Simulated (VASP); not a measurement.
# WS2 in VASP: relaxation of the atoms with LDA

Aim: the relaxation of the atoms of WS2 with LDA.

Everything below comes from runs of VASP 6.6.1. Logs are shortened: lines on timing, memory, paths and dates and some standing lists are left out, and cuts for length are marked.

### 1 The cell of the first run

The cell holds a slab with vacuum, 12 atoms: a = 3.127 Å, b = 3.127 Å, c = 36.368 Å, α = 90.00°, β = 90.00°, γ = 120.00°.

### 2 Relaxation of the atoms, LDA

File INCAR:

```
PREC     = Accurate       # precision mode
ENCUT    = 520            # plane-wave cutoff, eV
EDIFF    = 1E-7           # SCF threshold, eV
ISMEAR   = 0              # smearing method
SIGMA    = 0.05           # smearing width, eV
LREAL    = False          # projectors in reciprocal space
LASPH    = True           # aspherical terms in the spheres
NELM     = 60             # most SCF steps
ALGO     = Normal         # electronic algorithm
ISIF     = 2              # what is computed and relaxed
LWAVE    = False          # write WAVECAR
LCHARG   = False          # write CHGCAR
LDIPOL   = True         
IDIPOL   = 3            
DIPOL    = 0.5 0.5 0.500
IBRION   = 2              # ionic algorithm
NSW      = 80             # ionic steps
EDIFFG   = -0.02          # ionic threshold
KPAR     = 4
```

File KPOINTS:

```
regular mesh
0
Gamma
  9 9 1
```

File POSCAR:

```
WS2
1.0
    3.1267849871      0.0000000000      0.0000000000
   -1.5633924936      2.7078752310      0.0000000000
    0.0000000000      0.0000000000     36.3680309271
S W
8 4
Direct
    0.3333333333      0.6666666667      0.2062250776
    0.3333333333      0.6666666667      0.2921241521
    0.6666666667      0.3333333333      0.3734420010
    0.6666666667      0.3333333333      0.4593410755
    0.3333333333      0.6666666667      0.5406589245
    0.3333333333      0.6666666667      0.6265579990
    0.6666666667      0.3333333333      0.7078758479
    0.6666666667      0.3333333333      0.7937749224
    0.6666666667      0.3333333333      0.2491746149
    0.3333333333      0.6666666667      0.4163915383
    0.6666666667      0.3333333333      0.5836084617
    0.3333333333      0.6666666667      0.7508253851
```

Potentials or basis: VASP PAW LDA potentials, release 64 (S, W_sv).

Run with:

```sh
$ cat potpaw_LDA.64/S/POTCAR potpaw_LDA.64/W_sv/POTCAR > POTCAR
$ mpirun -np 4 vasp_std > vasp.out
```

OUTCAR:

```text
PREC = Accurate
   ENCUT = 520
   EDIFF = 1E-7
   ISMEAR = 0
   LREAL = False
   LASPH = True
   NELM = 60
   ISIF = 2
   IBRION = 2
   NSW = 80
   EDIFFG = -0.02

 ion  position               nearest neighbor table
   1  0.333  0.667  0.206-   9 2.39   9 2.39   9 2.39
   2  0.333  0.667  0.292-   9 2.39   9 2.39   9 2.39
   3  0.667  0.333  0.373-  10 2.39  10 2.39  10 2.39
   4  0.667  0.333  0.459-  10 2.39  10 2.39  10 2.39
   5  0.333  0.667  0.541-  11 2.39  11 2.39  11 2.39
   6  0.333  0.667  0.627-  11 2.39  11 2.39  11 2.39
   7  0.667  0.333  0.708-  12 2.39  12 2.39  12 2.39
   8  0.667  0.333  0.794-  12 2.39  12 2.39  12 2.39
   9  0.667  0.333  0.249-   2 2.39   2 2.39   2 2.39   1 2.39   1 2.39   1 2.39
  10  0.333  0.667  0.416-   4 2.39   4 2.39   4 2.39   3 2.39   3 2.39   3 2.39
  11  0.667  0.333  0.584-   5 2.39   5 2.39   5 2.39   6 2.39   6 2.39   6 2.39
  12  0.333  0.667  0.751-   7 2.39   7 2.39   7 2.39   8 2.39   8 2.39   8 2.39

  LATTYP: Found a hexagonal cell.
 ALAT       =     3.1267849871
 C/A-ratio  =    11.6311262454

  Lattice vectors:

 A1 = (   3.1267849871,   0.0000000000,   0.0000000000)
 A2 = (  -1.5633924936,   2.7078752310,   0.0000000000)
 A3 = (   0.0000000000,   0.0000000000,  36.3680309271)

Analysis of symmetry for initial positions (statically):
=====================================================================
 Subroutine PRICEL returns:
 Original cell was already a primitive cell.

 Routine SETGRP: Setting up the symmetry group for a
 hexagonal supercell.

 Subroutine GETGRP returns: Found 12 space group operations
 (whereof 12 operations were pure point group operations)
 out of a pool of 24 trial point group operations.

The static configuration has the point symmetry D_3d.

Analysis of symmetry for dynamics (positions and initial velocities):
=====================================================================
 Subroutine PRICEL returns:
 Original cell was already a primitive cell.

 Routine SETGRP: Setting up the symmetry group for a
 hexagonal supercell.

 Subroutine GETGRP returns: Found 12 space group operations
 (whereof 12 operations were pure point group operations)
 out of a pool of 24 trial point group operations.

The dynamic configuration has the point symmetry D_3d.

 Subroutine INISYM returns: Found 12 space group operations
 (whereof 12 operations are pure point group operations),
 and found     1 'primitive' translations

----------------------------------------------------------------------------------------

                                     Primitive cell

  volume of cell :     307.9261

  direct lattice vectors                    reciprocal lattice vectors
     3.126784987  0.000000000  0.000000000     0.319817322  0.184646617  0.000000000
    -1.563392494  2.707875231  0.000000000     0.000000000  0.369293234  0.000000000
     0.000000000  0.000000000 36.368030927     0.000000000  0.000000000  0.027496677

  length of vectors
     3.126784987  3.126784987 36.368030927     0.369293234  0.369293234  0.027496677

  position of ions in fractional coordinates (direct lattice)
     0.333333333  0.666666667  0.206225078
     0.333333333  0.666666667  0.292124152
     0.666666667  0.333333333  0.373442001
     0.666666667  0.333333333  0.459341075
     0.333333333  0.666666667  0.540658925
     0.333333333  0.666666667  0.626557999
     0.666666667  0.333333333  0.707875848
     0.666666667  0.333333333  0.793774922
     0.666666667  0.333333333  0.249174615
     0.333333333  0.666666667  0.416391538
     0.666666667  0.333333333  0.583608462
     0.333333333  0.666666667  0.750825385

  ion indices of the primitive-cell ions
   primitive index   ion index
                 1           1
                 2           2
                 3           3
                 4           4
                 5           5
                 6           6
[... 42 lines left out ...]
  0.333333  0.111111  0.000000     12.000000
  0.444444  0.111111  0.000000      6.000000
  0.222222  0.222222  0.000000      6.000000
  0.333333  0.222222  0.000000     12.000000
  0.333333  0.333333  0.000000      2.000000
   k-points           NKPTS =     12   k-points in BZ     NKDIM =     12   number of bands    NBANDS=     62
   number of dos      NEDOS =    301   number of ions     NIONS =     12
   total plane-waves  NPLWV = 155520
   dimension x,y,z NGX =    24 NGY =   24 NGZ =  270
   dimension x,y,z NGXF=    48 NGYF=   48 NGZF=  540
   ions per type =               8   4
   NGX,Y,Z   is equivalent  to a cutoff of  12.76, 12.76, 12.34 a.u.
   NGXF,Y,Z  is equivalent  to a cutoff of  25.52, 25.52, 24.68 a.u.
 SYSTEM =  unknown system
   PREC   = accura    normal or accurate (medium, high low for compatibility)
   ISTART =      0    job   : 0-new  1-cont  2-samecut
   ICHARG =      2    charge: 1-file 2-atom 10-const
   ISPIN  =      1    spin polarized calculation?
   LNONCOLLINEAR =      F non collinear calculations
   LSORBIT =      F    spin-orbit coupling
   LASPH  =      T    aspherical Exc in radial PAW
   ENCUT  =  520.0 eV  38.22 Ry    6.18 a.u.   5.81  5.81 67.62*2*pi/ulx,y,z
   NELM   =     60;   NELMIN=  2; NELMDL= -5     # of ELM steps
   EDIFF  = 0.1E-06   stopping-criterion for ELM
   LREAL  =      F    real-space projection
   EDIFFG = -.2E-01   stopping-criterion for IOM
   NSW    =     80    number of steps for IOM
   IBRION =      2    ionic relax: 0-MD 1-quasi-New 2-CG
   NFREE  =      1    steps in history (QN), initial steepest desc. (CG)
   ISIF   =      2    stress and relaxation
   ISYM   =      2    0-nonsym 1-usesym 2-fastsym
   POTIM  = 0.5000    time-step for ionic-motion
   TEBEG  =    0.0;   TEEND  =   0.0 temperature during run
   PSTRESS=    0.0 pullay stress
   NELECT =     104.0000    total number of electrons
   NUPDOWN=      -1.0000    fix difference up-down
   EMIN   =  10.00;   EMAX   =-10.00  energy-range for DOS
   EFERMI =   0.00;   METHOD = LEGACY
   ISMEAR =     0;   SIGMA  =   0.05  broadening in eV -4-tet -1-fermi 0-gaus
   EFERMI_NEDOS =   21; number of points for ismear=-14 and -15
   IALGO  =     38    algorithm
   IMIX   =      4    mixing-type and parameters
     AMIX     =   0.40;   BMIX     =  1.00
     AMIX_MAG =   1.60;   BMIX_MAG =  1.00
  volume/ion in A,a.u.               =      25.66       173.17
  Fermi-wavevector in a.u.,A,eV,Ry     =   1.140085  2.154448 17.684760  1.299793
  Thomas-Fermi vector in A             =   2.276787
   LORBIT       =      0    0 simple, 1 ext, 2 COOP (PROOUT), +10 PAW based schemes
   GGA     = CA    functional components
   LHFCALC =     F    Hartree Fock is set to
   AEXX    =    0.0000 exact exchange contribution
   IVDW    =     0    specifies the selected vdW correction
   LEPSILON=     F    determine dielectric tensor
   LRPA    =     F    only Hartree local field effects (RPA)
 conjugate gradient relaxation of ions
 non-spin polarized calculation
 Gauss-broadening in eV      SIGMA  =   0.05
  energy-cutoff  :      520.00
  volume of cell :      307.93
 maximum number of plane-waves:      8338
 NGX is ok and might be reduce to    24
   NGX = 11   NGY = 11   NGZ =135

--------------------------------------- Ionic step        1  -------------------------------------------

 number of electron     103.9999989 magnetization

 Free energy of the ion-electron system (eV)
  ---------------------------------------------------
  ext. energy  EPLUGINS =         0.00000000
  ---------------------------------------------------
  free energy    TOTEN  =      -104.93771505 eV

  energy without entropy =     -104.93771505  energy(sigma->0) =     -104.93771505

------------------------ aborting loop because EDIFF is reached ----------------------------------------

  FORCE on cell =-STRESS in cart. coord.  units (eV):
  Direction    XX          YY          ZZ          XY          YZ          ZX
  --------------------------------------------------------------------------------------
  -------------------------------------------------------------------------------------
  Total        0.4414024      0.4414024      0.3819296     -0.0000000      0.0000000      0.0000000
  in kB        2.2966711      2.2966711      1.9872269     -0.0000000      0.0000000      0.0000000
  external PRESSURE =       2.1935230 kB  Pullay stress =       0.0000000 kB
[... 79 lines left out ...]
--------------------------------------- Ionic step        3  -------------------------------------------

 number of electron     103.9999989 magnetization

 dipolmoment           0.000000      0.000000      0.000000 electrons x Angstroem

------------------------ aborting loop because EDIFF is reached ----------------------------------------

  FORCE on cell =-STRESS in cart. coord.  units (eV):
  Direction    XX          YY          ZZ          XY          YZ          ZX
  --------------------------------------------------------------------------------------
  -------------------------------------------------------------------------------------
  Total        0.3131618      0.3131618      0.0479850     -0.0000000      0.0000000     -0.0000000
  in kB        1.6294194      1.6294194      0.2496719     -0.0000000      0.0000000     -0.0000000
  external PRESSURE =       1.1695035 kB  Pullay stress =       0.0000000 kB
[... 33 lines left out ...]
--------------------------------------- Ionic step        4  -------------------------------------------

 number of electron     103.9999989 magnetization

 dipolmoment           0.000000      0.000000     -0.000000 electrons x Angstroem

 Free energy of the ion-electron system (eV)
  ---------------------------------------------------
  ext. energy  EPLUGINS =         0.00000000
  ---------------------------------------------------
  free energy    TOTEN  =      -104.93808479 eV

  energy without entropy =     -104.93808479  energy(sigma->0) =     -104.93808479

 E-fermi :   3.7252     XC(G=0):  -7.9228

 val. band max:        3.3863205269   @ k =   0.0000   0.0000   0.0000
 cond. band min:       4.5087392114   @ k =   0.2222   0.1111   0.0000
 fundamental gap:      1.1224186845
 Fermi energy:         3.7252367426

 k-point     1 :       0.0000    0.0000    0.0000
  band No.  band energies     occupation
      1     -70.6861      2.00000
      2     -70.6861      2.00000
      3     -70.6821      2.00000
      4     -70.6821      2.00000
      5     -35.2472      2.00000
      6     -35.2471      2.00000
[... 769 lines left out ...]
     61       6.8366      0.00000
     62       6.8370      0.00000

------------------------ aborting loop because EDIFF is reached ----------------------------------------

 vacuum level on the upper side and lower side of the slab       (xc-potential included)        -0.019        -0.019

  FORCE on cell =-STRESS in cart. coord.  units (eV):
  Direction    XX          YY          ZZ          XY          YZ          ZX
  --------------------------------------------------------------------------------------
  -------------------------------------------------------------------------------------
  Total        0.2246090      0.2246090     -0.1853537     -0.0000000      0.0000000     -0.0000000
  in kB        1.1686685      1.1686685     -0.9644181     -0.0000000      0.0000000     -0.0000000
  external PRESSURE =       0.4576396 kB  Pullay stress =       0.0000000 kB
[... 27 lines left out ...]
  FREE ENERGIE OF THE ION-ELECTRON SYSTEM (eV)
  ---------------------------------------------------
  free  energy   TOTEN  =      -104.9380847932 eV

  energy  without entropy=     -104.9380847932  energy(sigma->0) =     -104.93808479

 reached required accuracy - stopping structural energy minimisation

 vacuum level on the upper side and lower side of the slab         8.682         8.682
```

It took 4.8 min on 4 MPI ranks of Intel Xeon Platinum 8259CL at 2.50GHz (Skylake/Cascade Lake), shared host; peak memory 0.43 GiB.

Results:

```
Free energy                  : -104.9381 eV
Energy gained by relaxing    : 0.0 meV/atom
Ionic steps                  : 4
Largest force after relaxing : 0.019 eV/Å
Band gap on the k mesh       : 1.12 eV (least direct gap 1.92 eV)
```

Forces on the atoms (eV/Å):
```
S    0.000  0.000  0.015
S    0.000  0.000  0.004
S    0.000  0.000  0.009
S    0.000  0.000 -0.010
S    0.000  0.000  0.010
S    0.000  0.000 -0.009
S    0.000  0.000 -0.004
S    0.000  0.000 -0.015
W    0.000  0.000 -0.019
W    0.000  0.000  0.000
W    0.000  0.000  0.000
W    0.000  0.000  0.019
```

Step by step:
| step | energy change (eV) | largest force (eV/Å) | pressure (GPa) |
| --- | --- | --- | --- |
| 1 | 0.0000 | 0.0525 | 0.22 |
| 2 | -0.0003 | 0.0656 | 0.07 |
| 3 | -0.0003 | 0.0309 | 0.12 |
| 4 | -0.0004 | 0.0190 | 0.05 |

Final structure:
```yaml
crystal:
  lattice:
    - [3.12678, 0.00000, 0.00000]
    - [-1.56339, 2.70788, 0.00000]
    - [0.00000, 0.00000, 36.36803]
  atoms:
    - { symbol: S, position: [0.33333, 0.66667, 0.20619] }
    - { symbol: S, position: [0.33333, 0.66667, 0.29218] }
    - { symbol: S, position: [0.66667, 0.33333, 0.37336] }
    - { symbol: S, position: [0.66667, 0.33333, 0.45942] }
    - { symbol: S, position: [0.33333, 0.66667, 0.54058] }
    - { symbol: S, position: [0.33333, 0.66667, 0.62664] }
    - { symbol: S, position: [0.66667, 0.33333, 0.70782] }
    - { symbol: S, position: [0.66667, 0.33333, 0.79381] }
    - { symbol: W, position: [0.66667, 0.33333, 0.24916] }
    - { symbol: W, position: [0.33333, 0.66667, 0.41639] }
    - { symbol: W, position: [0.66667, 0.33333, 0.58361] }
    - { symbol: W, position: [0.33333, 0.66667, 0.75084] }
```

Caveat: spin-orbit coupling is left out, which moves the levels of the heavy elements.
